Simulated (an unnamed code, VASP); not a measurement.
**O: VASP beside the unnamed code**

```
O
1.0
    10.00000    0.00000    0.00000
     0.00000   10.50000    0.00000
     0.00000    0.00000   11.00000
O
2
Direct
  0.50000 0.50000 0.44496
  0.50000 0.50000 0.55504
```

Alike in both runs: task single point; functional HSE06; k mesh 1 × 1 × 1; occupations gaussian, width 0.01 eV; collinear spin.

```csv
,VASP,unnamed code
version,VASP 6.6.1,unnamed code
potentials or method,"VASP PAW PBE potentials, release 64 (O_h)","scalar-relativistic, plane waves, PAW"
plane-wave cutoff (eV),1000,420
valence electrons in the cell,12,12
```

The unnamed code gave:

- gap on the k mesh at the Fermi level (eV): 5.26
- rms of the force components (eV/Å): 0.873
- net moment per atom (μB): 1.00
- size of the moment on the site where the two differ most (μB): 0.58

Q: Which values does VASP return?

A: gap on the k mesh at the Fermi level (eV): 5.30; rms of the force components (eV/Å): 0.811; net moment per atom (μB): 1.00; size of the moment on the site where the two differ most (μB): 0.64.

Site moments also hang on the region over which each program counts them. Atom by atom the forces differ by 0.062 eV/Å (rms over components). The unnamed code's warnings: stability check not made, stress exchange threshold loose, stress scf threshold loose.

Cost of the runs:

- unnamed code: 14 s of wall time on 4 threads of an Intel Xeon Platinum 8259CL (Skylake/Cascade Lake), started by `dft run input.yaml --threads 4 --pin off --max-ram 10240MiB --backend cpu --events-out ev --progress --plain --runs-dir out`.

Each time is that of a single run on a host shared with other jobs, which can slow it. A time includes anything else that the run computed. The unnamed code was a development build.
